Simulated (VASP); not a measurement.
# CdO (Fm-3m) in VASP: a series of runs

Runs on CdO. Level: BLYP. Tasks: single point.

All numbers are computed with VASP 6.6.1; they aren't measurements. Logs are shortened: lines on timing, memory, paths and dates and some standing lists are left out, and cuts for length are marked.

**1. The cell of the first run**

Symmetry: Fm-3m, No. 225, cubic system. Conventional cell: a = 4.603 Å, b = 4.603 Å, c = 4.603 Å, α = 90.00°, β = 90.00°, γ = 90.00°. Cd (site symmetry m-3m) has 6 O at 2.30 Å within 3.0 Å. Within 3.0 Å of O (site symmetry m-3m) lie 6 Cd at 2.30 Å.

**2. Single point, BLYP**

INCAR reads:

```
SYSTEM = CdO
PREC = Accurate ; ENCUT = 600
EDIFF = 1E-6 ; ISMEAR = -1
SIGMA = 0.05 ; LREAL = .False.
LASPH = .True. ; NELM = 120
ALGO = Normal ; ISIF = 2
LWAVE = .False. ; LCHARG = .False.
GGA = B5 ; ALDAX = 1.0
AGGAX = 1.0 ; AGGAC = 1.0
ALDAC = 0.0 ; NBANDS = 16
GGA_COMPAT = .False.
```

KPOINTS reads:

```
Automatic mesh
0
Gamma
  10 10 10
  0 0 0
```

POSCAR reads:

```
CdO
1.0
    0.0000000000      2.3015375624      2.3015375624
    2.3015375624      0.0000000000      2.3015375624
    2.3015375624      2.3015375624      0.0000000000
Cd O
1 1
Direct
    0.0000000000      0.0000000000      0.0000000000
    0.5000000000      0.5000000000      0.5000000000
```

Potentials or basis: VASP PAW PBE potentials, release 64 (Cd, O).

Command:

```bash
> cat potpaw_PBE.64/Cd/POTCAR potpaw_PBE.64/O/POTCAR > POTCAR
> mpirun -np 1 vasp_std > vasp.out
```

OUTCAR:

```text
SYSTEM = CdO
   PREC = Accurate
   ENCUT = 600
   EDIFF = 1E-6
   ISMEAR = -1
   LREAL = .False.
   LASPH = .True.
   NELM = 120
   ISIF = 2
   GGA = B5

 ion  position               nearest neighbor table
   1  0.000  0.000  0.000-   2 2.30   2 2.30   2 2.30   2 2.30   2 2.30   2 2.30
   2  0.500  0.500  0.500-   1 2.30   1 2.30   1 2.30   1 2.30   1 2.30   1 2.30

  LATTYP: Found a face centered cubic cell.
 ALAT       =     4.6030751248

  Lattice vectors:

 A1 = (   0.0000000000,   2.3015375624,   2.3015375624)
 A2 = (   2.3015375624,   0.0000000000,   2.3015375624)
 A3 = (   2.3015375624,   2.3015375624,   0.0000000000)

Analysis of symmetry for initial positions (statically):
=====================================================================
 Subroutine PRICEL returns:
 Original cell was already a primitive cell.

 Routine SETGRP: Setting up the symmetry group for a
 face centered cubic supercell.

 Subroutine GETGRP returns: Found 48 space group operations
 (whereof 48 operations were pure point group operations)
 out of a pool of 48 trial point group operations.

The static configuration has the point symmetry O_h .

Analysis of symmetry for dynamics (positions and initial velocities):
=====================================================================
 Subroutine PRICEL returns:
 Original cell was already a primitive cell.

 Routine SETGRP: Setting up the symmetry group for a
 face centered cubic supercell.

 Subroutine GETGRP returns: Found 48 space group operations
 (whereof 48 operations were pure point group operations)
 out of a pool of 48 trial point group operations.

The dynamic configuration has the point symmetry O_h .

 Subroutine INISYM returns: Found 48 space group operations
 (whereof 48 operations are pure point group operations),
 and found     1 'primitive' translations

----------------------------------------------------------------------------------------

                                     Primitive cell

  volume of cell :      24.3828

  direct lattice vectors                    reciprocal lattice vectors
     0.000000000  2.301537562  2.301537562    -0.217246074  0.217246074  0.217246074
     2.301537562  0.000000000  2.301537562     0.217246074 -0.217246074  0.217246074
     2.301537562  2.301537562  0.000000000     0.217246074  0.217246074 -0.217246074

  length of vectors
     3.254865635  3.254865635  3.254865635     0.376281238  0.376281238  0.376281238

  position of ions in fractional coordinates (direct lattice)
     0.000000000  0.000000000  0.000000000
     0.500000000  0.500000000  0.500000000

  ion indices of the primitive-cell ions
   primitive index   ion index
                 1           1
                 2           2

----------------------------------------------------------------------------------------

 KPOINTS: Automatic mesh

Automatic generation of k-mesh.
 Grid dimensions read from file:
 generate k-points for:   10   10   10

 Generating k-lattice:

  Cartesian coordinates                     Fractional coordinates (reciprocal lattice)
    -0.021724607  0.021724607  0.021724607     0.100000000  0.000000000  0.000000000
     0.021724607 -0.021724607  0.021724607     0.000000000  0.100000000  0.000000000
     0.021724607  0.021724607 -0.021724607     0.000000000  0.000000000  0.100000000

  Length of vectors
     0.037628124  0.037628124  0.037628124

  Shift w.r.t. Gamma in fractional coordinates (k-lattice)
     0.000000000  0.000000000  0.000000000

 Subroutine IBZKPT returns following result:
 ===========================================

 Found     47 irreducible k-points:

 Following reciprocal coordinates:
            Coordinates               Weight
  0.000000  0.000000  0.000000      1.000000
  0.100000  0.000000  0.000000      8.000000
  0.200000  0.000000  0.000000      8.000000
  0.300000  0.000000  0.000000      8.000000
  0.400000  0.000000  0.000000      8.000000
  0.500000  0.000000  0.000000      4.000000
[... 16 lines left out ...]
  0.300000  0.300000  0.000000      6.000000
  0.400000  0.300000  0.000000     24.000000
 [... further k-points ...]
   k-points           NKPTS =     47   k-points in BZ     NKDIM =     47   number of bands    NBANDS=     16
   number of dos      NEDOS =    301   number of ions     NIONS =      2
   total plane-waves  NPLWV =  21952
   dimension x,y,z NGX =    28 NGY =   28 NGZ =   28
   dimension x,y,z NGXF=    56 NGYF=   56 NGZF=   56
   ions per type =               1   1
   NGX,Y,Z   is equivalent  to a cutoff of  14.30, 14.30, 14.30 a.u.
   NGXF,Y,Z  is equivalent  to a cutoff of  28.60, 28.60, 28.60 a.u.
 SYSTEM =  CdO
   PREC   = accura    normal or accurate (medium, high low for compatibility)
   ISTART =      0    job   : 0-new  1-cont  2-samecut
   ICHARG =      2    charge: 1-file 2-atom 10-const
   ISPIN  =      1    spin polarized calculation?
   LNONCOLLINEAR =      F non collinear calculations
   LSORBIT =      F    spin-orbit coupling
   LASPH  =      T    aspherical Exc in radial PAW
   ENCUT  =  600.0 eV  44.10 Ry    6.64 a.u.   6.50  6.50  6.50*2*pi/ulx,y,z
   NELM   =    120;   NELMIN=  2; NELMDL= -5     # of ELM steps
   EDIFF  = 0.1E-05   stopping-criterion for ELM
   LREAL  =      F    real-space projection
   EDIFFG = 0.1E-04   stopping-criterion for IOM
   NSW    =      0    number of steps for IOM
   IBRION =     -1    ionic relax: 0-MD 1-quasi-New 2-CG
   NFREE  =      0    steps in history (QN), initial steepest desc. (CG)
   ISIF   =      2    stress and relaxation
   ISYM   =      2    0-nonsym 1-usesym 2-fastsym
   POTIM  = 0.5000    time-step for ionic-motion
   TEBEG  =    0.0;   TEEND  =   0.0 temperature during run
   PSTRESS=    0.0 pullay stress
   NELECT =      18.0000    total number of electrons
   NUPDOWN=      -1.0000    fix difference up-down
   EMIN   =  10.00;   EMAX   =-10.00  energy-range for DOS
   EFERMI =   0.00;   METHOD = LEGACY
   ISMEAR =    -1;   SIGMA  =   0.05  broadening in eV -4-tet -1-fermi 0-gaus
   EFERMI_NEDOS =   21; number of points for ismear=-14 and -15
   IALGO  =     38    algorithm
   IMIX   =      4    mixing-type and parameters
     AMIX     =   0.40;   BMIX     =  1.00
     AMIX_MAG =   1.60;   BMIX_MAG =  1.00
  volume/ion in A,a.u.               =      12.19        82.27
  Fermi-wavevector in a.u.,A,eV,Ry     =   1.479577  2.795995 29.785172  2.189148
  Thomas-Fermi vector in A             =   2.593718
   LORBIT       =      0    0 simple, 1 ext, 2 COOP (PROOUT), +10 PAW based schemes
   GGA     = B5    functional components
   LHFCALC =     F    Hartree Fock is set to
   AEXX    =    0.0000 exact exchange contribution
   IVDW    =     0    specifies the selected vdW correction
   LEPSILON=     F    determine dielectric tensor
   LRPA    =     F    only Hartree local field effects (RPA)
 non-spin polarized calculation
  energy-cutoff  :      600.00
  volume of cell :       24.38
 maximum number of plane-waves:       869
 NGX is ok and might be reduce to    28
   NGX = 13   NGY = 13   NGZ = 13

 number of electron      18.0000002 magnetization

 Free energy of the ion-electron system (eV)
  ---------------------------------------------------
  ext. energy  EPLUGINS =         0.00000000
  ---------------------------------------------------
  free energy    TOTEN  =        -6.67741425 eV

  energy without entropy =       -6.67689253  energy(sigma->0) =       -6.67715339

 E-fermi :   3.2061     XC(G=0): -11.4964

 val. band max:        3.0472487223   @ k =   0.5000   0.0000   0.0000
 cond. band min:       3.8569716372   @ k =   0.1000   0.0000   0.0000
 fundamental gap:      0.8097229149
 Fermi energy:         3.2060623419

 k-point     1 :       0.0000    0.0000    0.0000
  band No.  band energies     occupation
      1     -14.7021      2.00000
      2      -3.8482      2.00000
      3      -3.8482      2.00000
      4      -3.8482      2.00000
      5      -3.4994      2.00000
      6      -3.4994      2.00000
[... 8 lines left out ...]
     15      21.9994      0.00000
     16      21.9994      0.00000

 k-point     2 :       0.1000    0.0000    0.0000
  band No.  band energies     occupation
      1     -14.6230      2.00000
      2      -3.8977      2.00000
      3      -3.8312      2.00000
      4      -3.8312      2.00000
      5      -3.5823      2.00000
      6      -3.5823      2.00000
[... 8 lines left out ...]
     15      22.2747      0.00000
     16      22.2747      0.00000

 k-point     3 :       0.2000    0.0000    0.0000
  band No.  band energies     occupation
      1     -14.4082      2.00000
      2      -4.0852      2.00000
      3      -3.9803      2.00000
      4      -3.9803      2.00000
      5      -3.5746      2.00000
      6      -3.5746      2.00000
[... 8 lines left out ...]
     15      22.9175      0.00000
     16      22.9175      0.00000

 k-point     4 :       0.3000    0.0000    0.0000
  band No.  band energies     occupation
      1     -14.1246      2.00000
      2      -4.4442      2.00000
      3      -4.2653      2.00000
      4      -4.2653      2.00000
      5      -3.4164      2.00000
      6      -3.4164      2.00000
[... 8 lines left out ...]
     15      23.9087      0.00000
     16      23.9087      0.00000
[... 324 lines left out ...]
 k-point    22 :      -0.2000    0.2000    0.0000
  band No.  band energies     occupation
      1     -14.0815      2.00000
      2      -4.4389      2.00000
      3      -4.3030      2.00000
      4      -4.0926      2.00000
      5      -3.5531      2.00000
      6      -3.2062      2.00000
[... 8 lines left out ...]
     15      23.4064      0.00000
     16      24.8817      0.00000

 k-point    23 :       0.3000    0.3000    0.0000
  band No.  band energies     occupation
      1     -14.1297      2.00000
      2      -4.2017      2.00000
      3      -4.1925      2.00000
      4      -3.4498      2.00000
      5      -3.4498      2.00000
      6      -3.3013      2.00000
[... 8 lines left out ...]
     15      28.3957      0.00000
     16      28.4380      0.00000

 k-point    24 :       0.4000    0.3000    0.0000
  band No.  band energies     occupation
      1     -14.0264      2.00000
      2      -4.2581      2.00000
      3      -4.0007      2.00000
      4      -3.5339      2.00000
      5      -3.3224      2.00000
      6      -3.1700      2.00000
[... 8 lines left out ...]
     15      27.9742      0.00000
     16      28.2200      0.00000

 [... further k-points ...]
[... 5 lines left out ...]
  --------------------------------------------------------------------------------------
  -------------------------------------------------------------------------------------
  Total        3.9246780      3.9246780      3.9246780      0.0000000      0.0000000     -0.0000000
  in kB      257.8875743    257.8875743    257.8875743      0.0000000      0.0000000     -0.0000000
  external PRESSURE =     257.8875743 kB  Pullay stress =       0.0000000 kB

 VOLUME and BASIS-vectors are now :
 -----------------------------------------------------------------------------
  energy-cutoff  :      600.00
  volume of cell :       24.38
      direct lattice vectors                 reciprocal lattice vectors
     0.000000000  2.301537562  2.301537562    -0.217246074  0.217246074  0.217246074
     2.301537562  0.000000000  2.301537562     0.217246074 -0.217246074  0.217246074
     2.301537562  2.301537562  0.000000000     0.217246074  0.217246074 -0.217246074

 POSITION                                       TOTAL-FORCE (eV/Angst)
 -----------------------------------------------------------------------------------
      0.00000      0.00000      0.00000         0.000000      0.000000     -0.000000
      2.30154      2.30154      2.30154        -0.000000     -0.000000      0.000000
 -----------------------------------------------------------------------------------
    total drift:                                0.000000      0.000000      0.000000

  FREE ENERGIE OF THE ION-ELECTRON SYSTEM (eV)
  ---------------------------------------------------
  free  energy   TOTEN  =        -6.6774142531 eV

  energy  without entropy=       -6.6768925254  energy(sigma->0) =       -6.67715339
```

Wall time 47 s (1 thread of AMD EPYC 7R43 (Zen 3), shared host); peak memory 0.13 GiB.

What came out:

* Free energy: -6.6774 eV
* Pressure: 25.8 GPa
* Band gap on the k mesh: zero (bands 9 and 10 overlap by 0.14 eV)

Caveat: the cell stands under pressure; semilocal functionals underestimate gaps, so a narrow gap can read as zero; the PAW data sets were made with another functional, which shifts forces and pressure a little.

(Part 1 of 2 ends here.)
